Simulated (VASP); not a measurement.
Input of a VASP 6.6.1 run:

File INCAR:

```
PREC = Accurate
ENCUT = 500
EDIFF = 1E-7
ISMEAR = 0
SIGMA = 0.1
LREAL = False
LASPH = True
NELM = 300
ALGO = All
ISIF = 3
LWAVE = False
LCHARG = False
GGA = PE
IBRION = 2
NSW = 90
EDIFFG = -0.04
GGA_COMPAT = False
NELMIN = 4
ISEARCH = 1
KPAR = 4
```

Contents of KPOINTS:

```
Automatic mesh
0
Gamma
  6 6 4
```

The input POSCAR:

```
SnPt2Se3
1.0
    5.4463365200      0.0000000000      0.0000000000
   -2.7231682600      4.7166657800      0.0000000000
    0.0000000000      0.0000000000      6.9771183800
Sn Pt Se
1 2 3
Direct
    0.0000000000      0.0000000000      0.0000000000
    0.0000000000      0.0000000000      0.7161762300
    0.0000000000      0.0000000000      0.2838237700
    0.0000000000      0.0000000000      0.5000000000
    0.3333333300      0.6666666700      0.5000000000
    0.6666666700      0.3333333300      0.5000000000
```

Potentials or basis: VASP PAW PBE potentials, release 64 (Sn_d, Pt, Se).

Launch:

```sh
$ cat potpaw_PBE.64/Sn_d/POTCAR potpaw_PBE.64/Pt/POTCAR potpaw_PBE.64/Se/POTCAR > POTCAR
$ mpirun -np 4 vasp_std > vasp.out
```

Estimate the space group after relaxing (to 0.1 Å).

P6/mmm (No. 191).

Predict the band gap on the k mesh.

zero (bands 26 and 27 overlap by 0.17 eV).

Forces in eV/Å, atoms in the order of the input:
```
Sn   0.000  0.000  0.000
Pt   0.000  0.000 -0.014
Pt   0.000  0.000  0.014
Se   0.000  0.000  0.000
Se   0.000  0.000  0.000
Se   0.000  0.000  0.000
```

Caveat: spin-orbit coupling is left out, which moves the levels of the heavy elements.

Cost: the PBE cell relaxation behind this (6 atoms in its input) took 67 min of wall time on 4 MPI ranks of Intel Xeon Platinum 8259CL (Skylake/Cascade Lake). The host was shared, so the time is rough.
